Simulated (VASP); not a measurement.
# Hf in VASP: a series of runs, part 2 of 2

VASP 6.6.1. Earlier steps stand in the parts before.

## 3. Electric field gradients, PBE (z stretched by +1 % at fixed volume)

INCAR reads:

```
SYSTEM = Hf
  PREC = Accurate
  ENCUT = 400
  EDIFF = 1E-8
  ISMEAR = -1
  SIGMA = 0.05
  LREAL = .FALSE.
  LASPH = .TRUE.
  NELM = 120
  ALGO = Normal
  ISIF = 2
  LWAVE = .FALSE.
  LCHARG = .FALSE.
  GGA = PE
  LEFG = .TRUE.
  NBANDS = 11
  GGA_COMPAT = .FALSE.
```

KPOINTS reads:

```
regular mesh
0
G
  13 13 13
  0 0 0
```

POSCAR reads:

```
Hf
1.0
    0.0000000000      2.2312730889      2.2648257190
    2.2312730889      0.0000000000      2.2648257190
    2.2312730889      2.2312730889      0.0000000000
Hf
1
Direct
    0.0000000000      0.0000000000      0.0000000000
```

Potentials or basis: VASP PAW PBE potentials, release 64 (Hf_pv).

On the command line:

```
$ cat potpaw_PBE.64/Hf_pv/POTCAR > POTCAR
$ mpirun -np 1 vasp_std > vasp.out
```

OUTCAR:

```text
SYSTEM = Hf
   PREC = Accurate
   ENCUT = 400
   EDIFF = 1E-8
   ISMEAR = -1
   LREAL = .FALSE.
   LASPH = .TRUE.
   NELM = 120
   ISIF = 2
   GGA = PE

 ion  position               nearest neighbor table
   1  0.000  0.000  0.000-

  LATTYP: Found a body centered tetragonal cell.
 ALAT       =     3.1554966637
 C/A-ratio  =     1.4354797107

  Lattice vectors:

 A1 = (  -2.2312730889,   0.0000000000,   2.2648257190)
 A2 = (   2.2312730889,   0.0000000000,   2.2648257190)
 A3 = (   0.0000000000,   2.2312730889,  -2.2648257190)

Analysis of symmetry for initial positions (statically):
=====================================================================
 Subroutine PRICEL returns:
 Original cell was already a primitive cell.

 Routine SETGRP: Setting up the symmetry group for a
 body centered tetragonal supercell.

 Subroutine GETGRP returns: Found 16 space group operations
 (whereof 16 operations were pure point group operations)
 out of a pool of 16 trial point group operations.

The static configuration has the point symmetry D_4h.

Analysis of symmetry for dynamics (positions and initial velocities):
=====================================================================
 Subroutine PRICEL returns:
 Original cell was already a primitive cell.

 Routine SETGRP: Setting up the symmetry group for a
 body centered tetragonal supercell.

 Subroutine GETGRP returns: Found 16 space group operations
 (whereof 16 operations were pure point group operations)
 out of a pool of 16 trial point group operations.

The dynamic configuration has the point symmetry D_4h.

 Subroutine INISYM returns: Found 16 space group operations
 (whereof 16 operations are pure point group operations),
 and found     1 'primitive' translations

----------------------------------------------------------------------------------------

                                     Primitive cell

  volume of cell :      22.5512

  direct lattice vectors                    reciprocal lattice vectors
     0.000000000  2.231273089  2.264825719    -0.224087317  0.224087317  0.220767539
     2.231273089  0.000000000  2.264825719     0.224087317 -0.224087317  0.220767539
     2.231273089  2.231273089  0.000000000     0.224087317  0.224087317 -0.220767539

  length of vectors
     3.179310481  3.179310481  3.155496664     0.386223455  0.386223455  0.386223455

  position of ions in fractional coordinates (direct lattice)
     0.000000000  0.000000000  0.000000000

  ion indices of the primitive-cell ions
   primitive index   ion index
                 1           1

----------------------------------------------------------------------------------------

 KPOINTS: regular mesh

Automatic generation of k-mesh.
 Grid dimensions read from file:
 generate k-points for:   13   13   13

 Generating k-lattice:

  Cartesian coordinates                     Fractional coordinates (reciprocal lattice)
    -0.017237486  0.017237486  0.016982118     0.076923077  0.000000000  0.000000000
     0.017237486 -0.017237486  0.016982118     0.000000000  0.076923077  0.000000000
[... 68 lines left out ...]
   PSTRESS=    0.0 pullay stress
   NELECT =      10.0000    total number of electrons
   NUPDOWN=      -1.0000    fix difference up-down
   EMIN   =  10.00;   EMAX   =-10.00  energy-range for DOS
   EFERMI =   0.00;   METHOD = LEGACY
   ISMEAR =    -1;   SIGMA  =   0.05  broadening in eV -4-tet -1-fermi 0-gaus
   EFERMI_NEDOS =   21; number of points for ismear=-14 and -15
   IALGO  =     38    algorithm
   IMIX   =      4    mixing-type and parameters
     AMIX     =   0.40;   BMIX     =  1.00
     AMIX_MAG =   1.60;   BMIX_MAG =  1.00
  volume/ion in A,a.u.               =      22.55       152.18
  Fermi-wavevector in a.u.,A,eV,Ry     =   1.248393  2.359121 21.204486  1.558486
  Thomas-Fermi vector in A             =   2.382482
   LORBIT       =      0    0 simple, 1 ext, 2 COOP (PROOUT), +10 PAW based schemes
   GGA     = PE    functional components
   LHFCALC =     F    Hartree Fock is set to
   AEXX    =    0.0000 exact exchange contribution
   IVDW    =     0    specifies the selected vdW correction
   LEPSILON=     F    determine dielectric tensor
   LRPA    =     F    only Hartree local field effects (RPA)
 non-spin polarized calculation
  energy-cutoff  :      400.00
  volume of cell :       22.55
 maximum number of plane-waves:       424
 NGX is ok and might be reduce to    24
   NGX = 11   NGY = 11   NGZ = 11

 number of electron      10.0000000 magnetization

 number of electron       9.9999999 magnetization

 Free energy of the ion-electron system (eV)
  ---------------------------------------------------
  ext. energy  EPLUGINS =         0.00000000
  ---------------------------------------------------
  free energy    TOTEN  =        -9.85797778 eV

  energy without entropy =       -9.84593133  energy(sigma->0) =       -9.85195455

 E-fermi :   4.6786     XC(G=0): -11.2493

 val. band max:        4.6774411947   @ k =  -0.3077   0.3077   0.1538
 cond. band min:       4.6809687963   @ k =  -0.3846   0.1538   0.3846
 fundamental gap:      0.0035276016
 Fermi energy:         4.6785548188

 k-point     1 :       0.0000    0.0000    0.0000
  band No.  band energies     occupation
      1     -25.3573      2.00000
      2     -25.3560      2.00000
      3     -25.3560      2.00000
      4      -2.4974      2.00000
      5       5.9742      0.00000
      6       6.1446      0.00000
      7       6.1446      0.00000
      8       8.7204      0.00000
      9       8.9706      0.00000
     10      15.9774      0.00000
     11      17.7282      0.00000
[... 309 lines left out ...]
 k-point    24 :       0.4615    0.1538    0.0000
  band No.  band energies     occupation
      1     -26.0425      2.00000
      2     -25.5560      2.00000
      3     -25.4936      2.00000
      4       1.5273      2.00000
      5       4.2237      1.99978
      6       5.2815      0.00001
      7       6.7472      0.00000
      8      10.6498      0.00000
      9      10.9849      0.00000
     10      14.1059      0.00000
     11      17.4931      0.00000

 [... further k-points ...]
[... 5 lines left out ...]
  --------------------------------------------------------------------------------------
  -------------------------------------------------------------------------------------
  Total       -0.0305753     -0.0305753     -0.1474270      0.0000000      0.0000000      0.0000000
  in kB       -2.1722557     -2.1722557    -10.4741135      0.0000000      0.0000000      0.0000000
  external PRESSURE =      -4.9395416 kB  Pullay stress =       0.0000000 kB

 VOLUME and BASIS-vectors are now :
 -----------------------------------------------------------------------------
  energy-cutoff  :      400.00
  volume of cell :       22.55
      direct lattice vectors                 reciprocal lattice vectors
     0.000000000  2.231273089  2.264825719    -0.224087317  0.224087317  0.220767539
     2.231273089  0.000000000  2.264825719     0.224087317 -0.224087317  0.220767539
     2.231273089  2.231273089  0.000000000     0.224087317  0.224087317 -0.220767539

 POSITION                                       TOTAL-FORCE (eV/Angst)
 -----------------------------------------------------------------------------------
      0.00000      0.00000      0.00000        -0.000000     -0.000000      0.000000
 -----------------------------------------------------------------------------------
    total drift:                                0.000000     -0.000000     -0.000000

  FREE ENERGIE OF THE ION-ELECTRON SYSTEM (eV)
  ---------------------------------------------------
  free  energy   TOTEN  =        -9.8579777837 eV

  energy  without entropy=       -9.8459313261  energy(sigma->0) =       -9.85195455

 Electric field gradients (V/A^2)
---------------------------------------------------------------------
 ion       V_xx      V_yy      V_zz      V_xy      V_xz      V_yz
---------------------------------------------------------------------
   1       4.320     4.320    -8.640    -0.001    -0.000    -0.000
---------------------------------------------------------------------

 Electric field gradients after diagonalization (V/A^2)
 (convention: |V_zz| > |V_xx| > |V_yy|)
----------------------------------------------------------------------
 ion       V_xx      V_yy      V_zz     asymmetry (V_yy - V_xx)/ V_zz
----------------------------------------------------------------------
   1       4.321     4.320    -8.640       0.000
----------------------------------------------------------------------

           NMR quadrupolar parameters

 Cq : quadrupolar parameter    Cq=e*Q*V_zz/h
 eta: asymmetry parameters     (V_yy - V_xx)/ V_zz
 Q  : nuclear electric quadrupole moment in mb (millibarn)
----------------------------------------------------------------------
 ion       Cq(MHz)       eta       Q (mb)
----------------------------------------------------------------------
   1      -0.021       0.000       1.000
----------------------------------------------------------------------
```

Run time: 47 s. Hardware: 1 thread of Intel Xeon 8259CL, shared host; peak memory 0.16 GiB.

What came out:

```yaml
Free_energy: -9.8580 eV
Pressure: -0.5 GPa
Band_gap_on_the_k_mesh: zero (band 5 reaches 5.97 eV, above the bottom of band 6 at 4.08 eV)
```

Levels at points of the mesh, in eV from the Fermi level:
```
           k point  band 3  band 4  band 5  band 6  band 7  band 8
(0.00, 0.00, 0.00)  -30.03   -7.18    1.30    1.47    1.47    4.04
```

Electric field gradients, principal values (V/Å²):
| atom | least | middle | greatest (by size) |
| --- | --- | --- | --- |
| 1 Hf | 4.320 | 4.321 | -8.640 |

Caveat: without QUAD_EFG the Cq values of the log hold for a quadrupole moment of 1 mb, not for the nuclei; spin-orbit coupling is left out, which moves the levels of the heavy elements.

## 4. Electric field gradients, PBE (xy shear strain of +1.5 %)

INCAR reads:

```
SYSTEM = Hf
PREC     = Accurate       ! precision mode
ENCUT    = 400            ! plane-wave cutoff, eV
EDIFF    = 1E-8           ! SCF threshold, eV
ISMEAR   = -1             ! smearing method
SIGMA    = 0.05           ! smearing width, eV
LREAL    = .FALSE.        ! projectors in reciprocal space
LASPH    = .TRUE.         ! aspherical terms in the spheres
NELM     = 120            ! most SCF steps
ALGO     = Normal         ! electronic algorithm
ISIF     = 2              ! what is computed and relaxed
LWAVE    = .FALSE.        ! write WAVECAR
LCHARG   = .FALSE.        ! write CHGCAR
GGA      = PE             ! functional
LEFG     = .TRUE.       
NBANDS   = 11             ! bands
GGA_COMPAT= .FALSE.
```

KPOINTS reads:

```
Automatic mesh
0
G
  13 13 13
  0 0 0
```

POSCAR reads:

```
Hf
1.0
    0.0168180128      2.2424017020      2.2424017020
    2.2424017020      0.0168180128      2.2424017020
    2.2592197148      2.2592197148      0.0000000000
Hf
1
Direct
    0.0000000000      0.0000000000      0.0000000000
```

Potentials or basis: VASP PAW PBE potentials, release 64 (Hf_pv).

On the command line:

```
$ cat potpaw_PBE.64/Hf_pv/POTCAR > POTCAR
$ mpirun -np 1 vasp_std > vasp.out
```

OUTCAR:

```text
SYSTEM = Hf
   PREC = Accurate
   ENCUT = 400
   EDIFF = 1E-8
   ISMEAR = -1
   LREAL = .FALSE.
   LASPH = .TRUE.
   NELM = 120
   ISIF = 2
   GGA = PE

 ion  position               nearest neighbor table
   1  0.000  0.000  0.000-

  LATTYP: Found a body centered orthorhombic cell.
 ALAT       =     3.1474506375
 B/A-ratio  =     1.0151133502
 C/A-ratio  =     1.4249003148

  Lattice vectors:

 A1 = (   2.2424017020,   0.0168180128,  -2.2424017020)
 A2 = (  -2.2424017020,  -0.0168180128,  -2.2424017020)
 A3 = (   0.0168180128,   2.2424017020,   2.2424017020)

Analysis of symmetry for initial positions (statically):
=====================================================================
 Subroutine PRICEL returns:
 Original cell was already a primitive cell.

 Routine SETGRP: Setting up the symmetry group for a
 body centered orthorhombic supercell.
[... 520 lines left out ...]
  external PRESSURE =      -4.6864133 kB  Pullay stress =       0.0000000 kB

 VOLUME and BASIS-vectors are now :
 -----------------------------------------------------------------------------
  energy-cutoff  :      400.00
  volume of cell :       22.55
      direct lattice vectors                 reciprocal lattice vectors
     0.016818013  2.242401702  2.242401702    -0.224660166  0.224660166  0.222975214
     2.242401702  0.016818013  2.242401702     0.224660166 -0.224660166  0.222975214
     2.259219715  2.259219715  0.000000000     0.221315349  0.221315349 -0.222975214

 POSITION                                       TOTAL-FORCE (eV/Angst)
 -----------------------------------------------------------------------------------
      0.00000      0.00000      0.00000         0.000000     -0.000000      0.000000
 -----------------------------------------------------------------------------------
    total drift:                               -0.000000      0.000000      0.000000

  FREE ENERGIE OF THE ION-ELECTRON SYSTEM (eV)
  ---------------------------------------------------
  free  energy   TOTEN  =        -9.8574202048 eV

  energy  without entropy=       -9.8452004259  energy(sigma->0) =       -9.85131032

 Electric field gradients (V/A^2)
---------------------------------------------------------------------
 ion       V_xx      V_yy      V_zz      V_xy      V_xz      V_yz
---------------------------------------------------------------------
   1       0.355     0.355    -0.710   -12.442    -0.001    -0.001
---------------------------------------------------------------------

 Electric field gradients after diagonalization (V/A^2)
 (convention: |V_zz| > |V_xx| > |V_yy|)
----------------------------------------------------------------------
 ion       V_xx      V_yy      V_zz     asymmetry (V_yy - V_xx)/ V_zz
----------------------------------------------------------------------
   1     -12.087    -0.710    12.797       0.889
----------------------------------------------------------------------

           NMR quadrupolar parameters

 Cq : quadrupolar parameter    Cq=e*Q*V_zz/h
 eta: asymmetry parameters     (V_yy - V_xx)/ V_zz
 Q  : nuclear electric quadrupole moment in mb (millibarn)
----------------------------------------------------------------------
 ion       Cq(MHz)       eta       Q (mb)
----------------------------------------------------------------------
   1       0.031       0.889       1.000
----------------------------------------------------------------------
```

OSZICAR:

```text
N       E                     dE             d eps       ncg     rms          rms(c)
DAV:   1     0.107850032906E+02    0.10785E+02   -0.49648E+03  7642   0.684E+02
DAV:   2    -0.980904703563E+01   -0.20594E+02   -0.19973E+02  9317   0.137E+02
DAV:   3    -0.101976292542E+02   -0.38858E+00   -0.38641E+00  9474   0.137E+01
DAV:   4    -0.101990987942E+02   -0.14695E-02   -0.14693E-02  8746   0.103E+00
DAV:   5    -0.101991075788E+02   -0.87846E-05   -0.87836E-05  9759   0.687E-02    0.458E+01
DAV:   6    -0.994536084884E+01    0.25375E+00   -0.21370E-01  8443   0.347E+00    0.270E+01
DAV:   7    -0.986127145549E+01    0.84089E-01   -0.32072E-01  8734   0.412E+00    0.139E+00
DAV:   8    -0.985738379252E+01    0.38877E-02   -0.22764E-02  8541   0.105E+00    0.301E-01
DAV:   9    -0.985741929484E+01   -0.35502E-04   -0.38936E-04  9097   0.148E-01    0.620E-02
DAV:  10    -0.985742045171E+01   -0.11569E-05   -0.21589E-05  8779   0.369E-02    0.479E-02
DAV:  11    -0.985742023381E+01    0.21790E-06   -0.31099E-06  8974   0.132E-02    0.335E-03
DAV:  12    -0.985742025540E+01   -0.21588E-07   -0.50590E-08  9511   0.211E-03    0.222E-03
DAV:  13    -0.985742020534E+01    0.50059E-07   -0.55757E-10  5609   0.204E-04    0.117E-04
DAV:  14    -0.985742020481E+01    0.52944E-09   -0.92104E-11  5117   0.881E-05
   1 F= -.98574202E+01 E0= -.98513103E+01  d E =-.122198E-01
```

Wall time 77 s (1 thread of Intel Xeon 8259CL, shared host); peak memory 0.18 GiB.

What came out:

```
Free energy            : -9.8574 eV
Pressure               : -0.5 GPa
Band gap on the k mesh : zero (band 5 reaches 5.97 eV, above the bottom of band 6 at 4.13 eV)
```

Electric field gradients, principal values (V/Å²):
| atom | least | middle | greatest (by size) |
| --- | --- | --- | --- |
| 1 Hf | -0.710 | -12.087 | 12.797 |

Caveat: the cell differs from its parent crystal (xy shear strain of +1.5 %); without QUAD_EFG the Cq values of the log hold for a quadrupole moment of 1 mb, not for the nuclei; spin-orbit coupling is left out, which moves the levels of the heavy elements.
